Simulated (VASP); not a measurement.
Here is a VASP 6.6.1 calculation.

File INCAR:

```
PREC = Accurate ; ENCUT = 520
EDIFF = 1E-6 ; ISMEAR = 0
SIGMA = 0.1 ; LREAL = Auto
LASPH = True ; NELM = 100
ALGO = Normal ; ISIF = 2
LWAVE = False ; LCHARG = True
GGA = PS ; LELF = True
LVHAR = True ; NBANDS = 82
```

File KPOINTS:

```
Automatic mesh
0
Gamma
  4 4 4
  0.5 0.5 0.5
```

Contents of POSCAR:

```
Al8HRu8
1.0
    0.0000000000      5.9526289091      0.0000000000
    0.0000000000      0.0000000000      5.9526289091
    5.9526289091      0.0000000000      0.0000000000
Al Ru H
8 8 1
Direct
    0.5030686518     -0.0032706558      0.5000002596
    0.5047972998      0.5040272199      0.4999999236
   -0.0028011153     -0.0034485603      0.5000000916
   -0.0036437682      0.5033320648      0.4999995877
    0.5037345761     -0.0030722560     -0.0000003360
    0.5008017542      0.5001007194      0.0000000000
   -0.0125707483     -0.0113438955     -0.0000001680
   -0.0012720430      0.5007602600      0.0000003360
    0.2515154267      0.2534001402      0.2640278815
    0.2498383526      0.7505823172      0.2490529853
    0.7506001245      0.2492075388      0.2490983434
    0.7487105392      0.7478688942      0.2508343831
    0.2515150907      0.2534006442      0.7359719658
    0.2498381846      0.7505819812      0.7509468620
    0.7506002924      0.2492077068      0.7509015039
    0.7487107072      0.7478687262      0.7491656322
    0.2177006193      0.1830865012     -0.0000001680
```

Potentials or basis: VASP PAW PBE potentials, release 64 (Al, Ru_pv, H).

Run with:

```bash
$ cat potpaw_PBE.64/Al/POTCAR potpaw_PBE.64/Ru_pv/POTCAR potpaw_PBE.64/H/POTCAR > POTCAR
$ mpirun -np 1 vasp_std > vasp.out
```

(1) Estimate the largest force.

(2) Estimate the pressure.

(3) Predict the band gap on the k mesh.

Answers

(1) 0.166 eV/Å.

(2) 3.2 GPa.

(3) zero (an odd number of electrons rules out a gap without spin polarisation).

Caveat: the PAW data sets were made with another functional, which shifts forces and pressure a little.

Cost: the PBEsol single point behind this (17 atoms in its input) took 22 min of wall time on one MPI rank of Intel Xeon 8259CL. The host was shared with other jobs, which can slow a run.
